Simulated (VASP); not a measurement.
Wanted: the native input for a VASP 6.6.1 run.

```yaml
Task: single point
Functional: PBEsol
Potentials_or_basis: VASP PAW PBE potentials, release 64 (Hg_sv_GW, Pd_sv_GW)
Cutoff: 470 eV
k_mesh: 14 × 14 × 12
Occupations: gaussian, width 0.1 eV
Spin: no spin polarisation
Dipole_correction: no
k_mesh_for_the_DOS: 21 × 21 × 18
Occupations_for_the_DOS: tetrahedron
Further_INCAR_settings: ALGO = Normal; EDIFF = 1e-06
```

Crystal: HgPd.

```
Hg Pd
1.0
     3.00947    0.00000    0.00000
     0.00000    3.00947    0.00000
     0.00000    0.00000    3.74236
Hg Pd
1 1
Direct
  0.00000 0.00000 0.00000
  0.50000 0.50000 0.50000
```

The input as run:

POSCAR

```
HgPd
1.0
    3.0094656542      0.0000000000      0.0000000000
    0.0000000000      3.0094656542      0.0000000000
    0.0000000000      0.0000000000      3.7423598086
Hg Pd
1 1
Direct
    0.0000000000      0.0000000000      0.0000000000
    0.5000000000      0.5000000000      0.5000000000
```

INCAR.step1

```
  PREC = Accurate
  ENCUT = 470
  EDIFF = 1E-6
  ISMEAR = 0
  SIGMA = 0.1
  LREAL = False
  LASPH = True
  NELM = 120
  ALGO = Normal
  ISIF = 2
  LWAVE = False
  LCHARG = True
  LMAXMIX = 4
  GGA = PS
  NBANDS = 26
  GGA_COMPAT = False
  NEDOS = 2001
  LORBIT = 11
```

KPOINTS.step1

```
Automatic mesh
0
Gamma
  14 14 12
```

INCAR.step2

```
  PREC = Accurate
  ENCUT = 470
  EDIFF = 1E-6
  ISMEAR = -5
  SIGMA = 0.1
  LREAL = False
  LASPH = True
  NELM = 120
  ALGO = Normal
  ISIF = 2
  LWAVE = False
  LCHARG = False
  LMAXMIX = 4
  GGA = PS
  LORBIT = 11
  NEDOS = 1001
  ICHARG = 11
  GGA_COMPAT = False
```

KPOINTS.step2

```
Automatic mesh
0
Gamma
  21 21 18
```

Potentials or basis: VASP PAW PBE potentials, release 64 (Hg_sv_GW, Pd_sv_GW).

Run with:

```sh
$ cat potpaw_PBE.64/Hg_sv_GW/POTCAR potpaw_PBE.64/Pd_sv_GW/POTCAR > POTCAR
$ cp INCAR.step1 INCAR
$ cp KPOINTS.step1 KPOINTS
$ mpirun -np 1 vasp_std > vasp.out
$ cp INCAR.step2 INCAR
$ cp KPOINTS.step2 KPOINTS
$ mpirun -np 1 vasp_std > vasp.out
```

Results of the run:

```yaml
Valence_electrons_inside_the_program's_atomic_spheres: Hg 17.91; Pd 15.73
```

Run time: 2.9 min on 1 thread of Intel(R) Xeon(R) 6975P-C (Granite Rapids), on a shared host, peak memory 0.73 GiB.
